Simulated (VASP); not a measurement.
# Re3SiO (P1) in VASP: single point with PBE

Aim: the single point of Re3SiO with PBE.

Program: VASP 6.6.1. These are calculated values, not measurements. Logs are shortened: lines on timing, memory, paths and dates and some standing lists are left out, and cuts for length are marked.

## 1. The cell of the first run

The typed cell holds 5 atoms: a = 4.059 Å, b = 4.065 Å, c = 4.056 Å, α = 88.91°, β = 89.21°, γ = 91.77°.

## 2. Single point, PBE

Input file INCAR:

```
  ALGO = Normal
  EDIFF = 1E-6
  ENCUT = 600
  GGA = PE
  GGA_COMPAT = False
  ISIF = 2
  ISMEAR = -1
  LASPH = True
  LCHARG = False
  LREAL = False
  LWAVE = False
  NBANDS = 24
  NELM = 120
  PREC = Accurate
  SIGMA = 0.1
```

Input file KPOINTS:

```
Automatic mesh
0
Gamma
  5 5 5
  0.5 0 0
```

Input file POSCAR:

```
Re3SiO
1.0
    4.0584420000     -0.0630190000      0.0283190000
   -0.0630190000      4.0647260000      0.0389730000
    0.0283190000      0.0389730000      4.0553880000
Re Si O
3 1 1
Direct
    0.4842880000      0.9801640000      0.0029610000
    0.0264620000      0.5100250000      0.9844170000
    0.0328170000      0.0094540000      0.5036450000
    0.5024710000      0.5391950000      0.4631850000
    0.0245680000      0.0147760000      0.0247210000
```

Potentials or basis: VASP PAW PBE potentials, release 64 (Re, Si, O).

On the command line:

```sh
$ cat potpaw_PBE.64/Re/POTCAR potpaw_PBE.64/Si/POTCAR potpaw_PBE.64/O/POTCAR > POTCAR
$ mpirun -np 1 vasp_std > vasp.out
```

OUTCAR:

```text
EDIFF = 1E-6
   ENCUT = 600
   GGA = PE
   ISIF = 2
   ISMEAR = -1
   LASPH = True
   LREAL = False
   NELM = 120
   PREC = Accurate

 ion  position               nearest neighbor table
   1  0.484  0.980  0.003-   5 1.88   5 2.20   4 2.57   2 2.63   3 2.72   3 2.75   4 2.86   2 2.89
                             2 2.96   4 2.97   3 2.99   2 3.03   3 3.04   4 3.12
   2  0.026  0.510  0.984-   5 2.02   5 2.06   1 2.63   4 2.76   3 2.79   4 2.84   3 2.85   4 2.87
                             1 2.89   3 2.90   3 2.95   1 2.96   4 3.02   1 3.03
   3  0.033  0.009  0.504-   5 1.94   5 2.11   1 2.72   4 2.75   1 2.75   2 2.79   4 2.83   4 2.84
                             2 2.85   2 2.90   2 2.95   1 2.99   1 3.04   4 3.10
   4  0.502  0.539  0.463-   1 2.57   3 2.75   2 2.76   3 2.83   2 2.84   3 2.84   1 2.86   2 2.87
                             1 2.97   2 3.02   3 3.10   1 3.12
   5  0.025  0.015  0.025-   1 1.88   3 1.94   2 2.02   2 2.06   3 2.11   1 2.20

  LATTYP: Found a triclinic cell.
 ALAT       =     5.6982083582
 B/A-ratio  =     0.7117454962
 C/A-ratio  =     1.0236692935
 COS(alpha) =     0.0036928088
 COS(beta)  =     0.5136843186
 COS(gamma) =     0.7019091153

  Lattice vectors:

 A1 = (  -4.0301230000,   0.1019920000,   4.0270690000)
 A2 = (   0.0283190000,   0.0389730000,   4.0553880000)
 A3 = (  -4.1214610000,   4.1277450000,   0.0106540000)

Analysis of symmetry for initial positions (statically):
=====================================================================
 Subroutine PRICEL returns:
 Original cell was already a primitive cell.

 Routine SETGRP: Setting up the symmetry group for a
 triclinic supercell.

 Subroutine GETGRP returns: Found  1 space group operations
 (whereof  1 operations were pure point group operations)
 out of a pool of  2 trial point group operations.

The static configuration has the point symmetry C_1 .

Analysis of symmetry for dynamics (positions and initial velocities):
=====================================================================
 Subroutine PRICEL returns:
 Original cell was already a primitive cell.

 Routine SETGRP: Setting up the symmetry group for a
 triclinic supercell.

 Subroutine GETGRP returns: Found  1 space group operations
 (whereof  1 operations were pure point group operations)
 out of a pool of  2 trial point group operations.

The dynamic configuration has the point symmetry C_1 .

 Subroutine INISYM returns: Found  1 space group operations
 (whereof  1 operations are pure point group operations),
 and found     1 'primitive' translations

----------------------------------------------------------------------------------------

                                     Primitive cell

  volume of cell :      66.8739

  direct lattice vectors                    reciprocal lattice vectors
     4.058442000 -0.063019000  0.028319000     0.246471838  0.003838124 -0.001758012
    -0.063019000  4.064726000  0.038973000     0.003838124  0.246101482 -0.002391881
     0.028319000  0.038973000  4.055388000    -0.001758012 -0.002391881  0.246620793

  length of vectors
     4.059030035  4.065401302  4.055674135     0.246507989  0.246143031  0.246638657

  position of ions in fractional coordinates (direct lattice)
     0.484288000  0.980164000  0.002961000
     0.026462000  0.510025000  0.984417000
     0.032817000  0.009454000  0.503645000
     0.502471000  0.539195000  0.463185000
     0.024568000  0.014776000  0.024721000

  ion indices of the primitive-cell ions
   primitive index   ion index
                 1           1
                 2           2
                 3           3
                 4           4
                 5           5

----------------------------------------------------------------------------------------

 KPOINTS: Automatic mesh

Automatic generation of k-mesh.
 Grid dimensions read from file:
 generate k-points for:    5    5    5

 Generating k-lattice:

  Cartesian coordinates                     Fractional coordinates (reciprocal lattice)
     0.049294368  0.000767625 -0.000351602     0.200000000  0.000000000  0.000000000
     0.000767625  0.049220296 -0.000478376    -0.000000000  0.200000000  0.000000000
    -0.000351602 -0.000478376  0.049324159     0.000000000  0.000000000  0.200000000

  Length of vectors
     0.049301598  0.049228606  0.049327731

  Shift w.r.t. Gamma in fractional coordinates (k-lattice)
     0.500000000  0.000000000  0.000000000

 Subroutine IBZKPT returns following result:
 ===========================================

 Found     63 irreducible k-points:

 Following reciprocal coordinates:
            Coordinates               Weight
  0.100000  0.000000  0.000000      2.000000
  0.300000 -0.000000  0.000000      2.000000
  0.500000 -0.000000  0.000000      1.000000
  0.100000  0.200000  0.000000      2.000000
  0.300000  0.200000  0.000000      2.000000
  0.500000  0.200000 -0.000000      2.000000
[... 16 lines left out ...]
 -0.100000  0.200000  0.200000      2.000000
  0.100000  0.400000  0.200000      2.000000
 [... further k-points ...]
   k-points           NKPTS =     63   k-points in BZ     NKDIM =     63   number of bands    NBANDS=     24
   number of dos      NEDOS =    301   number of ions     NIONS =      5
   total plane-waves  NPLWV =  32768
   dimension x,y,z NGX =    32 NGY =   32 NGZ =   32
   dimension x,y,z NGXF=    64 NGYF=   64 NGZF=   64
   ions per type =               3   1   1
   NGX,Y,Z   is equivalent  to a cutoff of  13.11, 13.09, 13.12 a.u.
   NGXF,Y,Z  is equivalent  to a cutoff of  26.21, 26.17, 26.23 a.u.
 SYSTEM =  unknown system
   PREC   = accura    normal or accurate (medium, high low for compatibility)
   ISTART =      0    job   : 0-new  1-cont  2-samecut
   ICHARG =      2    charge: 1-file 2-atom 10-const
   ISPIN  =      1    spin polarized calculation?
   LNONCOLLINEAR =      F non collinear calculations
   LSORBIT =      F    spin-orbit coupling
   LASPH  =      T    aspherical Exc in radial PAW
   ENCUT  =  600.0 eV  44.10 Ry    6.64 a.u.   8.11  8.12  8.10*2*pi/ulx,y,z
   NELM   =    120;   NELMIN=  2; NELMDL= -5     # of ELM steps
   EDIFF  = 0.1E-05   stopping-criterion for ELM
   LREAL  =      F    real-space projection
   EDIFFG = 0.1E-04   stopping-criterion for IOM
   NSW    =      0    number of steps for IOM
   IBRION =     -1    ionic relax: 0-MD 1-quasi-New 2-CG
   NFREE  =      0    steps in history (QN), initial steepest desc. (CG)
   ISIF   =      2    stress and relaxation
   ISYM   =      2    0-nonsym 1-usesym 2-fastsym
   POTIM  = 0.5000    time-step for ionic-motion
   TEBEG  =    0.0;   TEEND  =   0.0 temperature during run
   PSTRESS=    0.0 pullay stress
   NELECT =      31.0000    total number of electrons
   NUPDOWN=      -1.0000    fix difference up-down
   EMIN   =  10.00;   EMAX   =-10.00  energy-range for DOS
   EFERMI =   0.00;   METHOD = LEGACY
   ISMEAR =    -1;   SIGMA  =   0.10  broadening in eV -4-tet -1-fermi 0-gaus
   EFERMI_NEDOS =   21; number of points for ismear=-14 and -15
   IALGO  =     38    algorithm
   IMIX   =      4    mixing-type and parameters
     AMIX     =   0.40;   BMIX     =  1.00
     AMIX_MAG =   1.60;   BMIX_MAG =  1.00
  volume/ion in A,a.u.               =      13.37        90.26
  Fermi-wavevector in a.u.,A,eV,Ry     =   1.267000  2.394283 21.841282  1.605289
  Thomas-Fermi vector in A             =   2.400171
   LORBIT       =      0    0 simple, 1 ext, 2 COOP (PROOUT), +10 PAW based schemes
   GGA     = PE    functional components
   LHFCALC =     F    Hartree Fock is set to
   AEXX    =    0.0000 exact exchange contribution
   IVDW    =     0    specifies the selected vdW correction
   LEPSILON=     F    determine dielectric tensor
   LRPA    =     F    only Hartree local field effects (RPA)
 non-spin polarized calculation
  energy-cutoff  :      600.00
  volume of cell :       66.87
 maximum number of plane-waves:      2261
   NGX = 17   NGY = 17   NGZ = 17

 number of electron      30.9999999 magnetization

 Free energy of the ion-electron system (eV)
  ---------------------------------------------------
  ext. energy  EPLUGINS =         0.00000000
  ---------------------------------------------------
  free energy    TOTEN  =       -44.09004911 eV

  energy without entropy =      -43.91344198  energy(sigma->0) =      -44.00174554

 E-fermi :   8.9455     XC(G=0): -12.8573

 val. band max:        8.9449170756   @ k =   0.3000   0.4000   0.2000
 cond. band min:       8.9511863604   @ k =  -0.3000   0.4000   0.0000
 fundamental gap:      0.0062692848
 Fermi energy:         8.9454997346

 k-point     1 :       0.1000    0.0000    0.0000
  band No.  band energies     occupation
      1     -16.2753      2.00000
      2      -2.1391      2.00000
      3      -0.6427      2.00000
      4      -0.3830      2.00000
      5      -0.2442      2.00000
      6       3.3037      2.00000
[... 16 lines left out ...]
     23      11.5686      0.00000
     24      11.6924      0.00000

 k-point     2 :       0.3000   -0.0000    0.0000
  band No.  band energies     occupation
      1     -15.9906      2.00000
      2      -2.2047      2.00000
      3      -1.1527      2.00000
      4      -0.6434      2.00000
      5      -0.5287      2.00000
      6       2.6927      2.00000
[... 16 lines left out ...]
     23      11.8475      0.00000
     24      13.6918      0.00000

 k-point     3 :       0.5000   -0.0000    0.0000
  band No.  band energies     occupation
      1     -15.8014      2.00000
      2      -2.8257      2.00000
      3      -0.8183      2.00000
      4      -0.7147      2.00000
      5      -0.4125      2.00000
      6       1.6316      2.00000
[... 16 lines left out ...]
     23      13.1566      0.00000
     24      14.4101      0.00000

 k-point     4 :       0.1000    0.2000    0.0000
  band No.  band energies     occupation
      1     -16.1031      2.00000
      2      -1.9572      2.00000
      3      -1.2544      2.00000
      4      -0.6694      2.00000
      5      -0.3062      2.00000
      6       3.3164      2.00000
[... 16 lines left out ...]
     23      11.7267      0.00000
     24      12.8241      0.00000

 k-point     5 :       0.3000    0.2000    0.0000
  band No.  band energies     occupation
      1     -15.8174      2.00000
      2      -2.2361      2.00000
      3      -1.7367      2.00000
      4      -0.8630      2.00000
      5      -0.4934      2.00000
      6       2.9050      2.00000
[... 16 lines left out ...]
     23      12.3722      0.00000
     24      14.1728      0.00000

 k-point     6 :       0.5000    0.2000   -0.0000
  band No.  band energies     occupation
      1     -15.6286      2.00000
      2      -2.9271      2.00000
      3      -1.7751      2.00000
      4      -0.7924      2.00000
      5      -0.2633      2.00000
      6       2.0831      2.00000
[... 16 lines left out ...]
     23      13.1166      0.00000
     24      13.5247      0.00000
[... 379 lines left out ...]
 k-point    21 :       0.5000    0.2000    0.2000
  band No.  band energies     occupation
      1     -15.4441      2.00000
      2      -3.0448      2.00000
      3      -2.0458      2.00000
      4      -1.6750      2.00000
      5      -0.2185      2.00000
      6       2.4668      2.00000
[... 16 lines left out ...]
     23      12.3431      0.00000
     24      13.9382      0.00000

 k-point    22 :      -0.3000    0.2000    0.2000
  band No.  band energies     occupation
      1     -15.6354      2.00000
      2      -2.4487      2.00000
      3      -1.8648      2.00000
      4      -1.5522      2.00000
      5      -0.6254      2.00000
      6       2.8200      2.00000
[... 16 lines left out ...]
     23      12.2334      0.00000
     24      14.3160      0.00000

 k-point    23 :      -0.1000    0.2000    0.2000
  band No.  band energies     occupation
      1     -15.9216      2.00000
      2      -1.9592      2.00000
      3      -1.5593      2.00000
      4      -1.0296      2.00000
      5      -0.7083      2.00000
      6       3.1521      2.00000
[... 16 lines left out ...]
     23      11.6860      0.00000
     24      13.6080      0.00000

 k-point    24 :       0.1000    0.4000    0.2000
  band No.  band energies     occupation
      1     -15.6219      2.00000
      2      -2.9211      2.00000
      3      -1.7128      2.00000
      4      -1.0860      2.00000
      5      -0.4028      2.00000
      6       2.3822      2.00000
[... 16 lines left out ...]
     23      12.5755      0.00000
     24      13.7311      0.00000

 [... further k-points ...]

------------------------ aborting loop because EDIFF is reached ----------------------------------------

  FORCE on cell =-STRESS in cart. coord.  units (eV):
  Direction    XX          YY          ZZ          XY          YZ          ZX
  --------------------------------------------------------------------------------------
  -------------------------------------------------------------------------------------
  Total        5.4197842      1.4427299      3.5353746      0.1372805     -0.8997921      0.0186747
  in kB      129.8482832     34.5652143     84.7012187      3.2889947    -21.5574004      0.4474123
  external PRESSURE =      83.0382387 kB  Pullay stress =       0.0000000 kB

 VOLUME and BASIS-vectors are now :
 -----------------------------------------------------------------------------
  energy-cutoff  :      600.00
  volume of cell :       66.87
      direct lattice vectors                 reciprocal lattice vectors
     4.058442000 -0.063019000  0.028319000     0.246471838  0.003838124 -0.001758012
    -0.063019000  4.064726000  0.038973000     0.003838124  0.246101482 -0.002391881
     0.028319000  0.038973000  4.055388000    -0.001758012 -0.002391881  0.246620793

 POSITION                                       TOTAL-FORCE (eV/Angst)
 -----------------------------------------------------------------------------------
      1.90377      3.95369      0.06392         4.085486     -0.024420     -0.262498
      0.10313      2.10981      4.01282        -1.073254     -1.122514     -0.626003
      0.14685      0.05599      2.04377        -0.816901      0.884781      0.858516
      2.01839      2.17807      1.91364         0.312053     -0.429370      0.355521
      0.09948      0.05948      0.10152        -2.507385      0.691522     -0.325536
 -----------------------------------------------------------------------------------
    total drift:                               -0.000308      0.000146      0.000458

  FREE ENERGIE OF THE ION-ELECTRON SYSTEM (eV)
  ---------------------------------------------------
  free  energy   TOTEN  =       -44.0900491056 eV

  energy  without entropy=      -43.9134419802  energy(sigma->0) =      -44.00174554
```

It took 88 s on 1 thread of Intel Xeon 8481C, shared host; peak memory 0.26 GiB.

What came out:

```yaml
Free_energy: -44.0900 eV
Pressure: 8.3 GPa
Largest_force: 4.094 eV/Å
Band_gap_on_the_k_mesh: zero (an odd number of electrons rules out a gap without spin polarisation)
```

Forces on the atoms (eV/Å):
```
Re   4.085 -0.024 -0.262
Re  -1.073 -1.123 -0.626
Re  -0.817  0.885  0.859
Si   0.312 -0.429  0.356
O   -2.507  0.692 -0.326
```

Stress tensor (GPa, compression positive):
```
12.98  0.33  0.04
 0.33  3.46 -2.16
 0.04 -2.16  8.47
```

Caveat: the stress differs along the axes, from 3 to 13 GPa; spin-orbit coupling is left out, which moves the levels of the heavy elements; forces of over 1 eV/Å act on the atoms, so gaps and moduli don't describe the material at rest.
